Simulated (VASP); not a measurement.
The system is PbI2.

```
Pb I
1.0
     4.46201    0.00000    0.00000
    -2.23101    3.86422    0.00000
     0.00000    0.00000    6.83457
Pb I
1 2
Direct
  0.00000 0.00000 0.00000
  0.66667 0.33333 0.73500
  0.33333 0.66667 0.26500
```

This cell differs from its parent crystal: volume scaled by 0.94.

Base run:

```yaml
Program: VASP 6.6.1
Functional: PBEsol
Potentials_or_basis: VASP PAW PBE potentials, release 64 (Pb_d, I)
Cutoff: 500 eV
k_mesh: 7 × 7 × 4
Occupations: fermi-dirac, width 0.05 eV
Spin: no spin polarisation
```

Its results: band gap on the k mesh 2.04 eV, direct; pressure 2.0 GPa; largest force 0.348 eV/Å.

Question: The run is repeated on the same cell with these changes: functional from PBEsol to PBE. What comes out?

Answer: Band gap on the k mesh 2.15 eV, direct; pressure 4.0 GPa; largest force 0.518 eV/Å.

PBE binds less tightly than PBEsol, so the same cell stands under more pressure.

Caveats: spin-orbit coupling is left out, which moves the levels of the heavy elements; this functional lacks dispersion, which binds the layers, so the pressure and a relaxed spacing across them are unreliable; the PAW data sets were made with another functional, which shifts forces and pressure a little (some runs).

A k mesh can miss the band edges.

Wall-clock times with 3 atoms in the input: PBE single point, 44 s; PBEsol single point, 55 s. They ran on one MPI rank of Intel Xeon Platinum 8488C (Sapphire Rapids). Launch command: `mpirun -np 1 vasp_std > vasp.out`. This isn't a like-for-like benchmark. The hosts were shared with other jobs.
